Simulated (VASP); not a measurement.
A run of VASP 6.6.1:

The input POSCAR:

```
Ga31AgN32
1.0
    8.9962420000      0.0000000000      0.0000000000
    0.0000000000      8.9962420000      0.0000000000
    0.0000000000      0.0000000000      8.9962420000
Ga Ag N
31 1 32
Direct
    0.9996010000      0.9999810000      0.0000510000
    0.9998650000      0.0002120000      0.5011010000
    0.9998070000      0.5007450000      0.0000860000
    0.9995070000      0.4999960000      0.5002100000
    0.5004320000      0.0002410000      0.0000940000
    0.4996280000      0.9999610000      0.5001920000
    0.4996440000      0.5000080000      0.0001670000
    0.2491060000      0.2494130000      0.9994300000
    0.2481670000      0.2486650000      0.4993320000
    0.2491680000      0.7504130000      0.0004610000
    0.2492130000      0.7506610000      0.5011060000
    0.7500110000      0.2495190000      0.0004780000
    0.7504480000      0.2496240000      0.5011740000
    0.7504060000      0.7507240000      0.9995080000
    0.7507480000      0.7510540000      0.5020680000
    0.2493310000      0.9999820000      0.2500540000
    0.2495420000      0.9999900000      0.7498400000
    0.2467320000      0.4984140000      0.2468260000
    0.2487450000      0.5016230000      0.7520890000
    0.7495660000      0.9998320000      0.2501650000
    0.7502360000      0.9996820000      0.7505430000
    0.7512690000      0.5013010000      0.2485360000
    0.7515520000      0.5013250000      0.7527030000
    0.9994690000      0.2495550000      0.2500530000
    0.9997050000      0.2498790000      0.7499520000
    0.9995220000      0.7500280000      0.2501390000
    0.9992590000      0.7505370000      0.7505830000
    0.4981690000      0.2474530000      0.2470310000
    0.5012170000      0.2492150000      0.7519740000
    0.5008440000      0.7514060000      0.2486120000
    0.5010430000      0.7518110000      0.7526460000
    0.5015540000      0.5019250000      0.5002040000
    0.1244830000      0.1248170000      0.1250500000
    0.1237100000      0.1240950000      0.6254480000
    0.1228110000      0.6257680000      0.1235710000
    0.1245140000      0.6251460000      0.6252780000
    0.6252990000      0.1233240000      0.1237070000
    0.6248180000      0.1249220000      0.6253200000
    0.6250660000      0.6253760000      0.1245210000
    0.6380920000      0.6382420000      0.6404860000
    0.3739030000      0.3742660000      0.1238300000
    0.3630980000      0.3636840000      0.6362300000
    0.3740850000      0.8765950000      0.1240170000
    0.3748300000      0.8750100000      0.6253720000
    0.8762170000      0.3744060000      0.1239940000
    0.8747700000      0.3751390000      0.6255000000
    0.8749460000      0.8753490000      0.1254150000
    0.8768370000      0.8771720000      0.6256760000
    0.3743050000      0.1245580000      0.3748290000
    0.3741950000      0.1238250000      0.8760100000
    0.3616520000      0.6346320000      0.3607220000
    0.3745070000      0.6257090000      0.8761420000
    0.8755710000      0.1239850000      0.3748540000
    0.8750680000      0.1251910000      0.8752260000
    0.8747420000      0.6252870000      0.3752940000
    0.8773490000      0.6257610000      0.8776620000
    0.1239790000      0.3746240000      0.3747440000
    0.1234630000      0.3745940000      0.8761410000
    0.1237130000      0.8760190000      0.3747830000
    0.1248290000      0.8754030000      0.8751630000
    0.6345910000      0.3623480000      0.3609620000
    0.6252960000      0.3748560000      0.8761310000
    0.6248330000      0.8750260000      0.3753320000
    0.6254410000      0.8777110000      0.8776160000
```

File INCAR.step1:

```
ALGO = Normal
EDIFF = 1E-5
ENCUT = 580
GGA = PE
GGA_COMPAT = False
ISMEAR = -1
ISYM = 0
LASPH = True
LCHARG = False
LREAL = Auto
LWAVE = True
NBANDS = 325
NCORE = 4
NELM = 120
PREC = Accurate
SIGMA = 0.05
```

Contents of INCAR.step2:

```
ALGO = Normal
EDIFF = 1E-6
ENCUT = 580
GGA_COMPAT = False
ISIF = 2
ISMEAR = -1
ISTART = 1
ISYM = 0
LASPH = True
LCHARG = False
LMIXTAU = True
LREAL = Auto
LWAVE = False
METAGGA = R2SCAN
NBANDS = 325
NCORE = 4
NELM = 120
PREC = Accurate
SIGMA = 0.05
```

File KPOINTS:

```
Automatic mesh
0
Gamma
  1 1 1
  0.25 0.25 0.25
```

Potentials or basis: VASP PAW PBE potentials, release 64 (Ga_d, Ag, N).

Run with:

```bash
$ cat potpaw_PBE.64/Ga_d/POTCAR potpaw_PBE.64/Ag/POTCAR potpaw_PBE.64/N/POTCAR > POTCAR
$ cp INCAR.step1 INCAR
$ mpirun -np 4 vasp_std > vasp.out
$ cp INCAR.step2 INCAR
$ mpirun -np 4 vasp_std > vasp.out
```

Hardware: 4 MPI ranks on AMD EPYC 7571, on a shared host.

Question: Estimate the wall time of this run.

Answer: Wall time 88 min on 4 MPI ranks on AMD EPYC 7571 (shared host), peak memory 0.42 GiB a rank. Counts: k points 4.
